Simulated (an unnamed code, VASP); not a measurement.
**One calculation of Ti3O4, two programs**

```xyz
7
Lattice="5.5102 0.0000 0.0000 -2.7551 4.7719 0.0000 0.0000 0.0000 3.6668" Properties=species:S:1:pos:R:3 pbc="T T T"
Ti    2.7551    0.0000    0.0000
Ti   -1.3775    2.3860    0.0000
Ti    1.3775    2.3860    0.0000
O     2.7551    0.0000    1.8334
O    -1.3775    2.3860    1.8334
O     1.3775    2.3860    1.8334
O     0.0000    0.0000    0.0000
```

Alike in both runs: functional PBE; k mesh 6 × 6 × 6; occupations gaussian, width 0.1 eV; no spin polarisation.

The unnamed code relaxed the structure, and its values are those at the end. VASP's run is a single point on that final structure, the one shown.

|  | VASP | unnamed code |
| --- | --- | --- |
| version | VASP 6.6.1 | unnamed code |
| potentials or method | VASP PAW PBE potentials, release 64 (Ti_sv, O), cutoff 600 eV | scalar-relativistic, plane waves, PAW |
| valence electrons in the cell | 60 | 60 |

```tsv
	VASP	unnamed code	unnamed code less VASP
gap on the k mesh at the Fermi level (eV)	none	none	-
pressure (GPa)	0.1	-0.1	-0.13
```

A gap of «none» marks a metal or a gap that the smearing closes.

Time and hardware:

- unnamed code: 9.5 s of wall time on 1 thread of an Intel Xeon 6975P-C (Granite Rapids), started by `dft run input.yaml --threads 1 --pin off --max-ram 2560MiB --backend cpu --events-out ev --progress --plain --runs-dir out`.

Each time is that of a single run on a shared host, so it is rough. The unnamed code's time covers its whole relaxation, of 3 steps. The unnamed code was a development build. These times show the scale of the cost.
